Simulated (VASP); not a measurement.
Wanted: the native input for a VASP 6.6.1 run.

```
Task                   : single point
Functional             : PBEsol
Potentials or basis    : VASP PAW PBE potentials, release 64 (Ra_sv, Si)
Cutoff                 : 500 eV
k mesh                 : 8 × 8 × 8
Occupations            : gaussian, width 0.05 eV
Spin                   : no spin polarisation
Dipole correction      : no
Further INCAR settings : ALGO = Normal; EDIFF = 1e-06; NBANDS = 16
```

The structure of RaSi2 lies in POSCAR:

```
RaSi2
1.0
    0.0000000000      3.6757518826      3.6757518826
    3.6757518826      0.0000000000      3.6757518826
    3.6757518826      3.6757518826      0.0000000000
Ra Si
1 2
Direct
    0.0000000000      0.0000000000      0.0000000000
    0.2500000000      0.2500000000      0.2500000000
    0.7500000000      0.7500000000      0.7500000000
```

The input as run:

INCAR

```
  PREC = Accurate
  ENCUT = 500
  EDIFF = 1E-6
  ISMEAR = 0
  SIGMA = 0.05
  LREAL = F
  LASPH = T
  NELM = 120
  ALGO = Normal
  ISIF = 2
  LWAVE = F
  LCHARG = F
  GGA = PS
  NBANDS = 16
  GGA_COMPAT = F
```

KPOINTS

```
regular mesh
0
Gamma
  8 8 8
```

Potentials or basis: VASP PAW PBE potentials, release 64 (Ra_sv, Si).

The run is started by

```sh
$ cat potpaw_PBE.64/Ra_sv/POTCAR potpaw_PBE.64/Si/POTCAR > POTCAR
$ mpirun -np 1 vasp_std > vasp.out
```

It gave:

```yaml
Pressure: 0.0 GPa
Band_gap_on_the_k_mesh: zero (bands 9 and 10 overlap by 0.40 eV)
```

Caveat: the PAW data sets were made with another functional, which shifts forces and pressure a little; spin-orbit coupling is left out, which moves the levels of the heavy elements.

It took 54 s on 1 thread of Intel Xeon 8259CL, with other jobs on the host, peak memory 0.27 GiB.
